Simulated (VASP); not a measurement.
# ZnS (F-43m) in VASP: a series of runs

ZnS is run at these levels: LDA; tasks: single point.

Program: VASP 6.6.1. These are calculated values, not measurements. Logs are shortened: lines on timing, memory, paths and dates and some standing lists are left out, and cuts for length are marked.

**Measured values to compare with.**

“Electronic, vibrational, and thermodynamic properties of ZnS (zincblende and rocksalt structure)”, 2009, arxiv:0911.5022 quotes, for a bulk crystal of ZnS at 19 K: band gap 3.85 eV (direct).

How close the calculation comes is told below.

## (1) The cell of the first run

The structure is cubic, space group F-43m (No. 216). The conventional cell has a = 5.294 Å, b = 5.294 Å, c = 5.294 Å, α = 90.00°, β = 90.00°, γ = 90.00°. Within 3.0 Å of Zn (site symmetry -43m) lie 4 S at 2.29 Å. Within 3.0 Å of S (site symmetry -43m) lie 4 Zn at 2.29 Å.

## (2) Single point, LDA

File INCAR:

```
SYSTEM = ZnS
PREC = Accurate ; ENCUT = 500
EDIFF = 1E-6 ; ISMEAR = 0
SIGMA = 0.01 ; LREAL = .False.
LASPH = .True. ; NELM = 120
ALGO = Normal ; ISIF = 2
LWAVE = .False. ; LCHARG = .False.
GGA = CA ; NBANDS = 16
GGA_COMPAT = .False.
```

File KPOINTS:

```
regular mesh
0
Gamma
  6 6 6
  0 0 0
```

File POSCAR:

```
ZnS
1.0
    0.0000000000      2.6468416657      2.6468416657
    2.6468416657      0.0000000000      2.6468416657
    2.6468416657      2.6468416657      0.0000000000
Zn S
1 1
Direct
    0.2500000000      0.2500000000      0.2500000000
    0.0000000000      0.0000000000      0.0000000000
```

Potentials or basis: VASP PAW LDA potentials, release 64 (Zn, S).

The run is started by

```sh
$ cat potpaw_LDA.64/Zn/POTCAR potpaw_LDA.64/S/POTCAR > POTCAR
$ mpirun -np 1 vasp_std > vasp.out
```

OUTCAR:

```text
SYSTEM = ZnS
   PREC = Accurate
   ENCUT = 500
   EDIFF = 1E-6
   ISMEAR = 0
   LREAL = .False.
   LASPH = .True.
   NELM = 120
   ISIF = 2
   GGA = CA

 ion  position               nearest neighbor table
   1  0.250  0.250  0.250-   2 2.29   2 2.29   2 2.29   2 2.29
   2  0.000  0.000  0.000-   1 2.29   1 2.29   1 2.29   1 2.29

  LATTYP: Found a face centered cubic cell.
 ALAT       =     5.2936833314

  Lattice vectors:

 A1 = (   0.0000000000,   2.6468416657,   2.6468416657)
 A2 = (   2.6468416657,   0.0000000000,   2.6468416657)
 A3 = (   2.6468416657,   2.6468416657,   0.0000000000)

Analysis of symmetry for initial positions (statically):
=====================================================================
 Subroutine PRICEL returns:
 Original cell was already a primitive cell.

 Routine SETGRP: Setting up the symmetry group for a
 face centered cubic supercell.

 Subroutine GETGRP returns: Found 24 space group operations
 (whereof 24 operations were pure point group operations)
 out of a pool of 48 trial point group operations.

The static configuration has the point symmetry T_d .

Analysis of symmetry for dynamics (positions and initial velocities):
=====================================================================
 Subroutine PRICEL returns:
 Original cell was already a primitive cell.

 Routine SETGRP: Setting up the symmetry group for a
 face centered cubic supercell.

 Subroutine GETGRP returns: Found 24 space group operations
 (whereof 24 operations were pure point group operations)
 out of a pool of 48 trial point group operations.

The dynamic configuration has the point symmetry T_d .

 Subroutine INISYM returns: Found 24 space group operations
 (whereof 24 operations are pure point group operations),
 and found     1 'primitive' translations

----------------------------------------------------------------------------------------

                                     Primitive cell

  volume of cell :      37.0863

  direct lattice vectors                    reciprocal lattice vectors
     0.000000000  2.646841666  2.646841666    -0.188904386  0.188904386  0.188904386
     2.646841666  0.000000000  2.646841666     0.188904386 -0.188904386  0.188904386
     2.646841666  2.646841666  0.000000000     0.188904386  0.188904386 -0.188904386

  length of vectors
     3.743199381  3.743199381  3.743199381     0.327191995  0.327191995  0.327191995

[... 70 lines left out ...]
   NELM   =    120;   NELMIN=  2; NELMDL= -5     # of ELM steps
   EDIFF  = 0.1E-05   stopping-criterion for ELM
   LREAL  =      F    real-space projection
   EDIFFG = 0.1E-04   stopping-criterion for IOM
   NSW    =      0    number of steps for IOM
   IBRION =     -1    ionic relax: 0-MD 1-quasi-New 2-CG
   NFREE  =      0    steps in history (QN), initial steepest desc. (CG)
   ISIF   =      2    stress and relaxation
   ISYM   =      2    0-nonsym 1-usesym 2-fastsym
   POTIM  = 0.5000    time-step for ionic-motion
   TEBEG  =    0.0;   TEEND  =   0.0 temperature during run
   PSTRESS=    0.0 pullay stress
   NELECT =      18.0000    total number of electrons
   NUPDOWN=      -1.0000    fix difference up-down
   EMIN   =  10.00;   EMAX   =-10.00  energy-range for DOS
   EFERMI =   0.00;   METHOD = LEGACY
   ISMEAR =     0;   SIGMA  =   0.01  broadening in eV -4-tet -1-fermi 0-gaus
   EFERMI_NEDOS =   21; number of points for ismear=-14 and -15
   IALGO  =     38    algorithm
   IMIX   =      4    mixing-type and parameters
     AMIX     =   0.40;   BMIX     =  1.00
     AMIX_MAG =   1.60;   BMIX_MAG =  1.00
  volume/ion in A,a.u.               =      18.54       125.14
  Fermi-wavevector in a.u.,A,eV,Ry     =   1.286553  2.431233 22.520619  1.655219
  Thomas-Fermi vector in A             =   2.418621
   LORBIT       =      0    0 simple, 1 ext, 2 COOP (PROOUT), +10 PAW based schemes
   GGA     = CA    functional components
   LHFCALC =     F    Hartree Fock is set to
   AEXX    =    0.0000 exact exchange contribution
   IVDW    =     0    specifies the selected vdW correction
   LEPSILON=     F    determine dielectric tensor
   LRPA    =     F    only Hartree local field effects (RPA)
 non-spin polarized calculation
 Gauss-broadening in eV      SIGMA  =   0.01
  energy-cutoff  :      500.00
  volume of cell :       37.09
 maximum number of plane-waves:       960
   NGX = 13   NGY = 13   NGZ = 13

 number of electron      18.0000013 magnetization

 Free energy of the ion-electron system (eV)
  ---------------------------------------------------
  ext. energy  EPLUGINS =         0.00000000
  ---------------------------------------------------
  free energy    TOTEN  =        -8.20348941 eV

  energy without entropy =       -8.20348941  energy(sigma->0) =       -8.20348941

 E-fermi :   2.6677     XC(G=0): -10.3240

 val. band max:        2.5343415203   @ k =   0.0000   0.0000   0.0000
 cond. band min:       4.7010451459   @ k =   0.0000   0.0000   0.0000
 fundamental gap:      2.1667036256
 Fermi energy:         2.6676966228

 k-point     1 :       0.0000    0.0000    0.0000
  band No.  band energies     occupation
      1     -11.0268      2.00000
      2      -4.2330      2.00000
      3      -4.2330      2.00000
      4      -4.2330      2.00000
      5      -3.6780      2.00000
      6      -3.6780      2.00000
[... 281 lines left out ...]
      3      -3.9062      2.00000
      4      -3.8119      2.00000
      5      -3.6528      2.00000
      6      -3.2579      2.00000
[... 8 lines left out ...]
     15      16.6442      0.00000
     16      17.5456      0.00000

------------------------ aborting loop because EDIFF is reached ----------------------------------------

  FORCE on cell =-STRESS in cart. coord.  units (eV):
  Direction    XX          YY          ZZ          XY          YZ          ZX
  --------------------------------------------------------------------------------------
  -------------------------------------------------------------------------------------
  Total        0.0923905      0.0923905      0.0923905     -0.0000000      0.0000000      0.0000000
  in kB        3.9913874      3.9913874      3.9913874     -0.0000000      0.0000000      0.0000000
  external PRESSURE =       3.9913874 kB  Pullay stress =       0.0000000 kB

 VOLUME and BASIS-vectors are now :
 -----------------------------------------------------------------------------
  energy-cutoff  :      500.00
  volume of cell :       37.09
      direct lattice vectors                 reciprocal lattice vectors
     0.000000000  2.646841666  2.646841666    -0.188904386  0.188904386  0.188904386
     2.646841666  0.000000000  2.646841666     0.188904386 -0.188904386  0.188904386
     2.646841666  2.646841666  0.000000000     0.188904386  0.188904386 -0.188904386

 POSITION                                       TOTAL-FORCE (eV/Angst)
 -----------------------------------------------------------------------------------
      1.32342      1.32342      1.32342         0.000000      0.000000      0.000000
      0.00000      0.00000      0.00000        -0.000000     -0.000000     -0.000000
 -----------------------------------------------------------------------------------
    total drift:                               -0.000001     -0.000001     -0.000001

  FREE ENERGIE OF THE ION-ELECTRON SYSTEM (eV)
  ---------------------------------------------------
  free  energy   TOTEN  =        -8.2034894096 eV

  energy  without entropy=       -8.2034894096  energy(sigma->0) =       -8.20348941
```

OSZICAR:

```text
N       E                     dE             d eps       ncg     rms          rms(c)
DAV:   1     0.779195175415E+02    0.77920E+02   -0.83348E+03   512   0.133E+03
DAV:   2    -0.375100924686E+01   -0.81671E+02   -0.75553E+02   576   0.257E+02
DAV:   3    -0.860153360492E+01   -0.48505E+01   -0.48292E+01   680   0.586E+01
DAV:   4    -0.864344048473E+01   -0.41907E-01   -0.41901E-01   592   0.562E+00
DAV:   5    -0.864388152234E+01   -0.44104E-03   -0.44103E-03   688   0.569E-01    0.768E+00
DAV:   6    -0.824125802507E+01    0.40262E+00   -0.75569E-01   768   0.317E+01    0.591E+00
DAV:   7    -0.821034967062E+01    0.30908E-01   -0.23325E-01   640   0.502E+00    0.280E+00
DAV:   8    -0.820403470232E+01    0.63150E-02   -0.56739E-03   736   0.136E+00    0.617E-01
DAV:   9    -0.820347834460E+01    0.55636E-03   -0.12520E-03   608   0.260E-01    0.791E-02
DAV:  10    -0.820349387930E+01   -0.15535E-04   -0.10687E-04   600   0.975E-02    0.339E-02
DAV:  11    -0.820348927571E+01    0.46036E-05   -0.14464E-05   784   0.763E-02    0.635E-03
DAV:  12    -0.820348940960E+01   -0.13389E-06   -0.14566E-06   432   0.120E-02
   1 F= -.82034894E+01 E0= -.82034894E+01  d E =-.457910E-81
```

Run time: 7.9 s. Hardware: 1 thread of Intel Xeon 8481C, shared host; peak memory 0.14 GiB.

Results:

* Free energy: -8.2035 eV
* Pressure: 0.4 GPa
* Band gap on the k mesh: 2.17 eV

## (3) Single point, LDA

This run uses another cell than the first one, of 18.94 Å³/atom.

File INCAR:

```
SYSTEM = ZnS
  PREC = Accurate
  ENCUT = 500
  EDIFF = 1E-6
  ISMEAR = 0
  SIGMA = 0.01
  LREAL = .False.
  LASPH = .True.
  NELM = 120
  ALGO = Normal
  ISIF = 2
  LWAVE = .False.
  LCHARG = .False.
  GGA = CA
  NBANDS = 16
  GGA_COMPAT = .False.
```

KPOINTS is that of step 2.

File POSCAR:

```
ZnS
1.0
    0.0000000000      2.6654820099      2.6654820099
    2.6654820099      0.0000000000      2.6654820099
    2.6654820099      2.6654820099      0.0000000000
Zn S
1 1
Direct
    0.2500000000      0.2500000000      0.2500000000
    0.0000000000      0.0000000000      0.0000000000
```

Potentials or basis: VASP PAW LDA potentials, release 64 (Zn, S).

The run is started by

```sh
$ cat potpaw_LDA.64/Zn/POTCAR potpaw_LDA.64/S/POTCAR > POTCAR
$ mpirun -np 1 vasp_std > vasp.out
```

OUTCAR:

```text
SYSTEM = ZnS
   PREC = Accurate
   ENCUT = 500
   EDIFF = 1E-6
   ISMEAR = 0
   LREAL = .False.
   LASPH = .True.
   NELM = 120
   ISIF = 2
   GGA = CA

 ion  position               nearest neighbor table
   1  0.250  0.250  0.250-   2 2.31   2 2.31   2 2.31   2 2.31
   2  0.000  0.000  0.000-   1 2.31   1 2.31   1 2.31   1 2.31

  LATTYP: Found a face centered cubic cell.
 ALAT       =     5.3309640198

  Lattice vectors:

 A1 = (   0.0000000000,   2.6654820099,   2.6654820099)
 A2 = (   2.6654820099,   0.0000000000,   2.6654820099)
 A3 = (   2.6654820099,   2.6654820099,   0.0000000000)

Analysis of symmetry for initial positions (statically):
=====================================================================
 Subroutine PRICEL returns:
 Original cell was already a primitive cell.

 Routine SETGRP: Setting up the symmetry group for a
 face centered cubic supercell.

 Subroutine GETGRP returns: Found 24 space group operations
 (whereof 24 operations were pure point group operations)
 out of a pool of 48 trial point group operations.

The static configuration has the point symmetry T_d .

[... 148 lines left out ...]

  energy without entropy =       -8.20135736  energy(sigma->0) =       -8.20135736

 E-fermi :   2.3810     XC(G=0): -10.2261

 val. band max:        2.3229977587   @ k =   0.0000   0.0000   0.0000
 cond. band min:       4.3934773380   @ k =   0.0000   0.0000   0.0000
 fundamental gap:      2.0704795793
 Fermi energy:         2.3810492570

 k-point     1 :       0.0000    0.0000    0.0000
  band No.  band energies     occupation
      1     -11.0796      2.00000
      2      -4.3481      2.00000
      3      -4.3481      2.00000
      4      -4.3481      2.00000
      5      -3.8190      2.00000
      6      -3.8190      2.00000
[... 281 lines left out ...]
      3      -4.0367      2.00000
      4      -3.9440      2.00000
      5      -3.7944      2.00000
      6      -3.4182      2.00000
[... 8 lines left out ...]
     15      16.3577      0.00000
     16      17.2164      0.00000

------------------------ aborting loop because EDIFF is reached ----------------------------------------

  FORCE on cell =-STRESS in cart. coord.  units (eV):
  Direction    XX          YY          ZZ          XY          YZ          ZX
  --------------------------------------------------------------------------------------
  -------------------------------------------------------------------------------------
  Total       -0.3237556     -0.3237556     -0.3237556     -0.0000000      0.0000000     -0.0000000
  in kB      -13.6952716    -13.6952716    -13.6952716     -0.0000000      0.0000000     -0.0000000
  external PRESSURE =     -13.6952716 kB  Pullay stress =       0.0000000 kB

 VOLUME and BASIS-vectors are now :
 -----------------------------------------------------------------------------
  energy-cutoff  :      500.00
  volume of cell :       37.88
      direct lattice vectors                 reciprocal lattice vectors
     0.000000000  2.665482010  2.665482010    -0.187583333  0.187583333  0.187583333
     2.665482010  0.000000000  2.665482010     0.187583333 -0.187583333  0.187583333
     2.665482010  2.665482010  0.000000000     0.187583333  0.187583333 -0.187583333

 POSITION                                       TOTAL-FORCE (eV/Angst)
 -----------------------------------------------------------------------------------
      1.33274      1.33274      1.33274        -0.000000     -0.000000     -0.000000
      0.00000      0.00000      0.00000         0.000000      0.000000      0.000000
 -----------------------------------------------------------------------------------
    total drift:                               -0.000001     -0.000001     -0.000001

  FREE ENERGIE OF THE ION-ELECTRON SYSTEM (eV)
  ---------------------------------------------------
  free  energy   TOTEN  =        -8.2013573577 eV

  energy  without entropy=       -8.2013573577  energy(sigma->0) =       -8.20135736
```

stdout:

```text
POSCAR found type information on POSCAR ZnS
 POSCAR found :  2 types and       2 ions
 scaLAPACK will be used
 LDA part: xc-table for (Slater(with rela. corr.)+CA(PZ))
 , standard interpolation
 POSCAR, INCAR and KPOINTS ok, starting setup
 FFT: planning ... GRIDC
 FFT: planning ... GRID_SOFT
 FFT: planning ... GRID
 WAVECAR not read
 entering main loop
```

It took 6 s on 1 thread of Intel Xeon 8481C, shared host; peak memory 0.14 GiB.

Results:

```
Free energy            : -8.2014 eV
Pressure               : -1.4 GPa
Band gap on the k mesh : 2.07 eV
```

Levels at points of the mesh, in eV from the valence-band top:
| k point | band 7 | band 8 | band 9 | band 10 | band 11 | band 12 |
| --- | --- | --- | --- | --- | --- | --- |
| (0.00, 0.00, 0.00) | 0.00 | 0.00 | 0.00 | 2.07 | 6.22 | 6.22 |
| (0.50, 0.00, 0.00) | -5.65 | -0.94 | -0.94 | 3.19 | 6.77 | 6.77 |
| (0.50, 0.50, 0.00) | -4.83 | -2.40 | -2.40 | 3.10 | 3.89 | 11.02 |

As with any semilocal functional, this LDA gap is likely too small.

## (4) Single point, LDA

This run uses another cell than the first one, of 20.12 Å³/atom.

File INCAR:

```
SYSTEM = ZnS
PREC = Accurate ; ENCUT = 500
EDIFF = 1E-6 ; ISMEAR = 0
SIGMA = 0.01 ; LREAL = .False.
LASPH = .True. ; NELM = 120
ALGO = Normal ; ISIF = 2
LWAVE = .False. ; LCHARG = .True.
LELF = .True. ; LVHAR = .True.
NBANDS = 16 ; GGA_COMPAT = .False.
```

File KPOINTS:

```
Automatic mesh
0
Gamma
  6 6 6
  0 0 0
```

File POSCAR:

```
ZnS
1.0
    0.0000000000      2.7198945612      2.7198945612
    2.7198945612      0.0000000000      2.7198945612
    2.7198945612      2.7198945612      0.0000000000
Zn S
1 1
Direct
    0.2500000000      0.2500000000      0.2500000000
    0.0000000000      0.0000000000      0.0000000000
```

The run is started by

```sh
$ cat potpaw_LDA.64/Zn/POTCAR potpaw_LDA.64/S/POTCAR > POTCAR
$ mpirun -np 1 vasp_std > vasp.out
```

It used 11 s of CPU time on 1 thread of Intel(R) Xeon(R) Processor (Emerald Rapids) (shared host).

It converged, with:

- Free energy: -8.1489 eV
- Pressure: -5.6 GPa
- Band gap on the k mesh: 1.80 eV

Levels at points of the mesh, in eV from the valence-band top:
| k point | band 6 | band 7 | band 8 | band 9 | band 10 | band 11 | band 12 | band 13 |
| --- | --- | --- | --- | --- | --- | --- | --- | --- |
| (0.00, 0.00, 0.00) | -5.96 | 0.00 | 0.00 | 0.00 | 1.80 | 6.26 | 6.26 | 6.26 |
| (0.50, 0.00, 0.00) | -5.76 | -5.25 | -0.85 | -0.85 | 3.07 | 6.80 | 6.80 | 8.55 |
| (0.50, 0.50, 0.00) | -5.75 | -4.59 | -2.18 | -2.18 | 3.23 | 3.90 | 10.58 | 11.64 |

Caveat: the cell stands under tension. Expect the measured gap to be larger: semilocal functionals such as LDA lack the derivative discontinuity.

## (5) Summary

| cell | gap on the mesh (eV) | pressure (GPa) |
| --- | --- | --- |
| a = 3.743 Å, angles 60.0°, 2 atoms | 2.17 | 0.4 |
| a = 3.770 Å, angles 60.0°, 2 atoms | 2.07 | -1.4 |
| a = 3.847 Å, angles 60.0°, 2 atoms | 1.80 | -5.6 |

Alike in all rows: task single point; level LDA; potentials or basis VASP PAW LDA potentials, release 64 (Zn, S); no spin polarisation; k mesh 6 × 6 × 6; cutoff (eV) 500; smearing gaussian 0.01 eV.

Caveats: the cell stands under tension (at least some runs).

Absolute energies hang on the potentials; compare differences alone.

## (6) Against experiment

Step 2. Against the measured gap of ZnS, 3.85 eV (direct; 19 K; quoted in “Electronic, vibrational, and thermodynamic properties of ZnS (zincblende and rocksalt structure)”, 2009, arxiv:0911.5022), the calculated 2.17 eV is off by -1.68 eV. The value is that of LDA, without temperature or zero-point motion. Semilocal functionals fall short of measured gaps as a rule.
